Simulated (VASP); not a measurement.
Set up this calculation in VASP 6.6.1, as the native input.

| Property | Result |
| --- | --- |
| Task | single point |
| Functional | PBE |
| Potentials or basis | VASP PAW PBE potentials, release 64 (In_d, O) |
| Cutoff | 520 eV |
| k mesh | 4 × 4 × 4 |
| Occupations | gaussian, width 0.02 eV |
| Spin | no spin polarisation |
| Dipole correction | no |
| Further INCAR settings | LREAL = Auto; ALGO = Normal; EDIFF = 1e-06; NBANDS = 202 |

The structure of In2O3 lies in POSCAR:

```
In2O3
1.0
   -5.1444458557      5.1444458557      5.1444458557
    5.1444458557     -5.1444458557      5.1444458557
    5.1444458557      5.1444458557     -5.1444458557
In O
16 24
Direct
    0.2837545520      0.5337545520      0.7500000000
    0.7162454480      0.4662454480      0.2500000000
    0.0000000000      0.5000000000      0.0000000000
    0.0000000000      0.0000000000      0.5000000000
    0.7500000000      0.2837545520      0.5337545520
    0.2500000000      0.7162454480      0.4662454480
    0.7837545520      0.0337545520      0.7500000000
    0.2162454480      0.9662454480      0.2500000000
    0.5337545520      0.7500000000      0.2837545520
    0.7500000000      0.7837545520      0.0337545520
    0.5000000000      0.0000000000      0.0000000000
    0.5000000000      0.5000000000      0.5000000000
    0.2500000000      0.2162454480      0.9662454480
    0.4662454480      0.2500000000      0.7162454480
    0.9662454480      0.2500000000      0.2162454480
    0.0337545520      0.7500000000      0.7837545520
    0.5368366975      0.7721265710      0.5442445653
    0.7721265710      0.5442445653      0.5368366975
    0.5074078677      0.2352898735      0.9631633025
    0.7721179943      0.7278734290      0.2647101265
    0.2278734290      0.4557554347      0.4631633025
    0.2721179943      0.0074078677      0.0442445653
    0.4557554347      0.4631633025      0.2278734290
    0.9557554347      0.7278820057      0.9925921323
    0.7352898735      0.2278820057      0.2721265710
    0.9631633025      0.5074078677      0.2352898735
    0.2352898735      0.9631633025      0.5074078677
    0.0442445653      0.2721179943      0.0074078677
    0.0368366975      0.4925921323      0.7647101265
    0.7278820057      0.9925921323      0.9557554347
    0.2721265710      0.7352898735      0.2278820057
    0.9925921323      0.9557554347      0.7278820057
    0.7278734290      0.2647101265      0.7721179943
    0.2647101265      0.7721179943      0.7278734290
    0.2278820057      0.2721265710      0.7352898735
    0.4925921323      0.7647101265      0.0368366975
    0.0074078677      0.0442445653      0.2721179943
    0.7647101265      0.0368366975      0.4925921323
    0.5442445653      0.5368366975      0.7721265710
    0.4631633025      0.2278734290      0.4557554347
```

One way to write it, as run:

INCAR

```
SYSTEM = In2O3
ALGO = Normal ; EDIFF = 1E-6
ENCUT = 520 ; GGA = PE
ISIF = 2 ; ISMEAR = 0
LASPH = .TRUE. ; LCHARG = .TRUE.
LELF = .TRUE. ; LREAL = Auto
LUSENCCL = .FALSE. ; LVHAR = .TRUE.
LWAVE = .FALSE. ; NBANDS = 202
NELM = 80 ; PREC = Accurate
SIGMA = 0.02
```

KPOINTS

```
k-points
0
G
  4 4 4
  0 0 0
```

Potentials or basis: VASP PAW PBE potentials, release 64 (In_d, O).

The run is started by

```sh
$ cat potpaw_PBE.64/In_d/POTCAR potpaw_PBE.64/O/POTCAR > POTCAR
$ mpirun -np 1 vasp_std > vasp.out
```

Results of the run:

```
Pressure               : 0.4 GPa
Largest force          : 0.016 eV/Å
Band gap on the k mesh : 0.93 eV
```

Caveat: spin-orbit coupling is left out, which moves the levels of the heavy elements.

It took 3.5 min on 1 × NVIDIA H100 80GB with 1 thread of AMD EPYC 7R13 Processor (Zen 3) (shared host), peak memory 1.9 GiB.
